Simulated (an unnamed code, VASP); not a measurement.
## One calculation of MgO, two programs

```xyz
2
Lattice="0.0000 2.1268 2.1268 2.1268 0.0000 2.1268 2.1268 2.1268 0.0000" Properties=species:S:1:pos:R:3 pbc="T T T"
Mg    0.0000    0.0000    0.0000
O     2.1268    2.1268    2.1268
```

Alike in both runs: task single point; functional PBE; k mesh 11 × 11 × 11; occupations fermi-dirac, width 0.01 eV; no spin polarisation.

|  | VASP | unnamed code |
| --- | --- | --- |
| version | VASP 6.6.1 | unnamed code |
| potentials or method | VASP PAW PBE potentials, release 64 (Mg, O) | plane-wave PAW DFT |
| plane-wave cutoff (eV) | 600 | 420 |
| valence electrons in the cell | 8 | 16 |

|  | VASP | unnamed code | unnamed code less VASP |
| --- | --- | --- | --- |
| gap on the k mesh at the Fermi level (eV) | 4.45 | 4.46 | +0.016 |

VASP's potentials hold 8 valence electrons a cell and the unnamed code's 16, so a difference there can come from the potentials and not from the codes.

Run times:

|  | VASP | unnamed code |
| --- | --- | --- |
| wall time | not given | 0.95 s |
| run on | 1 core | 2 threads |
| processor | Intel Xeon 8259CL | AMD EPYC 7R13 (Zen 3) |
| launch command | `mpirun -np 1 vasp_std > vasp.out` | `dft run input.yaml --threads 2 --pin off --max-ram 18841MiB --backend cpu --events-out ev --progress --plain --runs-dir out` |

Each time is that of a single run on a shared host, so it is rough. A run may also have computed things that aren't shown. The unnamed code was a development build.
